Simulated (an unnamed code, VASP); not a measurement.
One calculation of Li26CuF27, two programs

```
Cu Li F
1.0
     0.00000    6.04200    6.04200
     6.04200    0.00000    6.04200
     6.04200    6.04200    0.00000
Cu Li F
1 26 27
Direct
  0.00000 0.00000 0.00000
  0.00000 0.00000 0.33610
  0.00000 0.00000 0.66390
  0.00000 0.33610 0.00000
  0.99927 0.33358 0.33358
  0.00000 0.33610 0.66390
  0.00000 0.66390 0.00000
  0.00000 0.66390 0.33610
  0.00073 0.66642 0.66642
  0.33610 0.00000 0.00000
  0.33358 0.99927 0.33358
  0.33610 0.00000 0.66390
  0.33358 0.33358 0.99927
  0.33358 0.33358 0.33358
  0.33537 0.33537 0.66463
  0.33610 0.66390 0.00000
  0.33537 0.66463 0.33537
  0.33537 0.66463 0.66463
  0.66390 0.00000 0.00000
  0.66390 0.00000 0.33610
  0.66642 0.00073 0.66642
  0.66390 0.33610 0.00000
  0.66463 0.33537 0.33537
  0.66463 0.33537 0.66463
  0.66642 0.66642 0.00073
  0.66463 0.66463 0.33537
  0.66642 0.66642 0.66642
  0.16654 0.16654 0.16654
  0.16654 0.16654 0.50038
  0.17784 0.17784 0.82216
  0.16654 0.50038 0.16654
  0.16664 0.50000 0.50000
  0.16664 0.50000 0.83336
  0.17784 0.82216 0.17784
  0.16664 0.83336 0.50000
  0.17784 0.82216 0.82216
  0.50038 0.16654 0.16654
  0.50000 0.16664 0.50000
  0.50000 0.16664 0.83336
  0.50000 0.50000 0.16664
  0.50000 0.50000 0.50000
  0.50000 0.50000 0.83336
  0.50000 0.83336 0.16664
  0.50000 0.83336 0.50000
  0.49962 0.83346 0.83346
  0.82216 0.17784 0.17784
  0.83336 0.16664 0.50000
  0.82216 0.17784 0.82216
  0.83336 0.50000 0.16664
  0.83336 0.50000 0.50000
  0.83346 0.49962 0.83346
  0.82216 0.82216 0.17784
  0.83346 0.83346 0.49962
  0.83346 0.83346 0.83346
```

Alike in both runs: functional PBE; k mesh 3 × 3 × 3; occupations fermi-dirac, width 0.01 eV; no spin polarisation.

The unnamed code relaxed the structure, and its values are those at the end. VASP's run is a single point on that final structure, the one shown.

```csv
,VASP,unnamed code
version,VASP 6.6.1,unnamed code
potentials or method,"VASP PAW PBE potentials, release 64 (Cu, Li_sv, F)","plane-wave PAW, scalar-relativistic"
plane-wave cutoff (eV),520,420
valence electrons in the cell,278,286
```

The unnamed code gave:

```
gap on the k mesh at the Fermi level (eV) : 2.79
```

What did VASP give for the same quantities?

gap on the k mesh at the Fermi level (eV): 2.74.

VASP's potentials hold 278 valence electrons a cell and the unnamed code's 286, so a difference there can come from the potentials and not from the codes. The unnamed code's warnings: stress scf threshold loose.

Noted on VASP's run: the cutoff is under 1.25 times that of the potentials, so the pressure is a little rough.

Run times:

|  | unnamed code | VASP |
| --- | --- | --- |
| wall time | 221 s | not given |
| run on | 1 thread | 1 core |
| processor | Arm Neoverse V2 | AMD EPYC 7R43 (Zen 3) |
| launch command | `dft run input.yaml --threads 1 --pin off --max-ram 3072MiB --backend cpu --events-out ev --progress --plain --runs-dir out` | `mpirun -np 1 vasp_std > vasp.out` |

Each run was timed once on a host shared with other jobs, which can slow it. The unnamed code's time covers its whole relaxation, of 6 steps. The unnamed code was a development build. These times show the scale of the cost.
